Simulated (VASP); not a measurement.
Here is a VASP 6.6.1 calculation.

Contents of POSCAR:

```
NaSnI3
1.0
    6.2325468245      0.0000000000      0.0000000000
    0.0000000000      6.2325468245      0.0000000000
    0.0000000000      0.0000000000      6.1879487450
Na Sn I
1 1 3
Direct
    0.0000000000      0.0000000000      0.0000000000
    0.5000000000      0.5000000000      0.5000000000
    0.5000000000      0.5000000000      0.0000000000
    0.5000000000      0.0000000000      0.5000000000
    0.0000000000      0.5000000000      0.5000000000
```

Contents of INCAR.step1:

```
ALGO = Normal
EDIFF = 1E-4
ENCUT = 520
GGA = PE
ISMEAR = 0
LASPH = T
LCHARG = F
LREAL = F
LWAVE = T
NBANDS = 29
NELM = 100
PREC = Accurate
SIGMA = 0.01
```

The input INCAR.step2:

```
ALGO = Normal
EDIFF = 1E-6
ENCUT = 520
ISIF = 2
ISMEAR = 0
ISTART = 1
LASPH = T
LCHARG = T
LELF = T
LMIXTAU = T
LREAL = F
LVHAR = T
LWAVE = F
METAGGA = R2SCAN
NBANDS = 29
NELM = 100
PREC = Accurate
SIGMA = 0.01
```

Contents of KPOINTS:

```
k-points
0
Gamma
  4 4 4
```

Potentials or basis: VASP PAW PBE potentials, release 64 (Na_pv, Sn_d, I).

The run is started by

```console
$ cat potpaw_PBE.64/Na_pv/POTCAR potpaw_PBE.64/Sn_d/POTCAR potpaw_PBE.64/I/POTCAR > POTCAR
$ cp INCAR.step1 INCAR
$ mpirun -np 1 vasp_std > vasp.out
$ cp INCAR.step2 INCAR
$ mpirun -np 1 vasp_std > vasp.out
```

(1) What does it give for the pressure?

(2) Estimate the band gap on the k mesh.

Answers

(1) -0.1 GPa.

(2) 0.43 eV.

Caveat: the cell differs from its parent crystal (epitaxial xy strain +0.5%); semilocal functionals underestimate gaps, and a narrow one can read as zero; the PAW data sets were made with another functional, which shifts forces and pressure a little; spin-orbit coupling is left out, which moves the levels of the heavy elements.

The r2SCAN single point behind this (5 atoms in its input) needed 9.4 min of wall time on one MPI rank of virtual AMD Turin. The host was shared, so the time is rough.
